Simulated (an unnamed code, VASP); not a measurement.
One calculation of Tc, two programs

```xyz
2
Lattice="2.7400 0.0000 0.0000 -1.3700 2.3729 0.0000 0.0000 0.0000 4.4420" Properties=species:S:1:pos:R:3 pbc="T T T"
Tc    0.0000    1.5819    1.1105
Tc    1.3700    0.7910    3.3315
```

Change from the starting cell: zz strain of +1 %.

Alike in both runs: task single point; functional LDA; k mesh 17 × 17 × 9; occupations fermi-dirac, width 0.08 eV; no spin polarisation.

```csv
,VASP,unnamed code
version,VASP 6.6.1,unnamed code
potentials or method,"VASP PAW LDA potentials, release 64 (Tc_pv), cutoff 520 eV","all-electron LAPW, scalar-relativistic"
```

```csv
,VASP,unnamed code,unnamed code less VASP
pressure (GPa),-14.4,-14.5,-0.04
"traceless stress, the component that is largest in VASP (GPa)",-3.29,-3.27,+0.018
```

LDA's correlation is that of Perdew and Zunger in VASP and of Perdew and Wang (1992) in the unnamed code. The unnamed code ran all-electron here, and VASP with PAW potentials.

Time and hardware:

|  | VASP | unnamed code |
| --- | --- | --- |
| wall time | not given | 46 s |
| run on | 1 core | 1 thread |
| processor | Intel Xeon 8259CL | Intel Xeon Platinum 8375C (Ice Lake) |
| launch command | `mpirun -np 1 vasp_std > vasp.out` | `dft run input.yaml --threads 1 --pin off --max-ram 3072MiB --backend cpu --events-out ev --progress --plain --runs-dir out` |

Each run was timed once on a host shared with other jobs, which can slow it. A time includes anything else that the run computed. The unnamed code was a development build. These times show the scale of the cost.
